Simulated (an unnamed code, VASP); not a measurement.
**AgI in VASP and in the unnamed code**

```
CELL_PARAMETERS angstrom
4.55951 0.00000 0.00000
-2.27975 3.94865 0.00000
0.00000 0.00000 7.45389
ATOMIC_POSITIONS crystal
Ag 0.66667 0.33333 0.62756
Ag 0.33333 0.66667 0.12756
I 0.66667 0.33333 0.00244
I 0.33333 0.66667 0.50244
```

Alike in both runs: functional PBEsol; k mesh 6 × 6 × 4; no spin polarisation.

The unnamed code relaxed the structure, and its values are those at the end. VASP's run is a single point on that final structure, the one shown.

```csv
,VASP,unnamed code
version,VASP 6.6.1,unnamed code
potentials or method,"VASP PAW PBE potentials, release 64 (Ag, I)","PAW with the unnamed code's default frozen-core files, scalar-relativistic"
plane-wave cutoff (eV),500,600
occupations,"gaussian, width 0.01 eV",fixed
valence electrons in the cell,36,72
```

|  | VASP | unnamed code | unnamed code less VASP |
| --- | --- | --- | --- |
| pressure (GPa) | 0.0 | 0.0 | +0.04 |

VASP's potentials were made for PBE, not for PBEsol. VASP's potentials hold 36 valence electrons a cell and the unnamed code's 72, so a difference there can come from the potentials and not from the codes.

Spin-orbit coupling is off throughout.

Time and hardware:

- unnamed code: 56 s of wall time on 1 thread of an Arm Neoverse V1, started by `dft run input.yaml --threads 1 --pin off --max-ram 3072MiB --backend cpu --events-out ev --progress --plain --runs-dir out`.

Each run was timed once on a host shared with other jobs, which can slow it. The unnamed code's time covers its whole relaxation, of 5 steps. The unnamed code was a development build. These times show the scale of the cost.
